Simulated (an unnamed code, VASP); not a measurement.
**Two plane-wave programs on TiH**

Contents of POSCAR:

```
TiH
1.0
    2.9474900000      0.0000000000      0.0000000000
    0.0000000000      2.9474900000      0.0000000000
    0.0000000000      0.0000000000      4.5681400000
Ti H
2 2
Direct
    0.5087100000      0.0064800000      0.5039543701
    0.9923500000      0.4862000000      0.0004100000
    0.0146500000      0.0155100000      0.2485000000
    0.0030900000      0.0058600000      0.7455500000
```

The input INCAR.step1:

```
SYSTEM = TiH
  PREC = Accurate
  ENCUT = 520
  ISMEAR = -1
  SIGMA = 0.1
  LREAL = .FALSE.
  LASPH = .TRUE.
  NELM = 100
  NBANDS = 21
  GGA = PE
  ALGO = Normal
  EDIFF = 1E-4
  LWAVE = .TRUE.
  LCHARG = .FALSE.
```

File INCAR.step2:

```
SYSTEM = TiH
  PREC = Accurate
  ENCUT = 520
  EDIFF = 1E-6
  ISMEAR = -1
  SIGMA = 0.1
  LREAL = .FALSE.
  LASPH = .TRUE.
  NELM = 100
  ALGO = Normal
  ISIF = 2
  LWAVE = .FALSE.
  LCHARG = .TRUE.
  METAGGA = R2SCAN
  LMIXTAU = .TRUE.
  LELF = .TRUE.
  LVHAR = .TRUE.
  NBANDS = 21
  ISTART = 1
```

KPOINTS

```
regular mesh
0
G
  5 5 4
  0 0 0
```

Input for the unnamed code:

```yaml
crystal:
  lattice:
    - [2.94749, 0.0, 0.0]
    - [0.0, 2.94749, 0.0]
    - [0.0, 0.0, 4.56814]
  atoms:
    - { symbol: Ti, position: [0.50871, 0.00648, 0.5039543700937362] }
    - { symbol: Ti, position: [0.99235, 0.4862, 0.00041] }
    - { symbol: H, position: [0.01465, 0.01551, 0.2485] }
    - { symbol: H, position: [0.00309, 0.00586, 0.74555] }
basis:
  ecutwfc: 650.0
  xc_grid: 2
kpoints:
  mp_grid:
    grid: [5, 5, 4]
hamiltonian:
  xc: r2scan
scf:
  convergence:
    dr2_threshold: 1.0e-09
  occupations:
    method: fermi_dirac
output:
  forces: true
  stress: true
```

Alike in both runs: task single point; functional r2SCAN; k mesh 5 × 5 × 4; no spin polarisation.

|  | VASP | unnamed code |
| --- | --- | --- |
| version | VASP 6.6.1 | unnamed code |
| potentials or method | VASP PAW PBE potentials, release 64 (Ti_sv, H), cutoff 520 eV | plane waves, PAW |
| occupations | fermi-dirac, width 0.1 eV | fermi-dirac |
| valence electrons in the cell | 26 | 26 |

```tsv
	VASP	unnamed code	unnamed code less VASP
pressure (GPa)	0.4	0.0	-0.37
traceless stress, the component that is largest in VASP (GPa)	0.88	0.88	-0.002
rms of the force components (eV/Å)	0.316	0.314	-0.0018
```

VASP's potentials were made for PBE, not for r2SCAN. Atom by atom the forces differ by 0.003 eV/Å (rms over components). The unnamed code's warnings: stress scf threshold loose.

The k mesh is coarse, so the values compare programs but aren't converged.
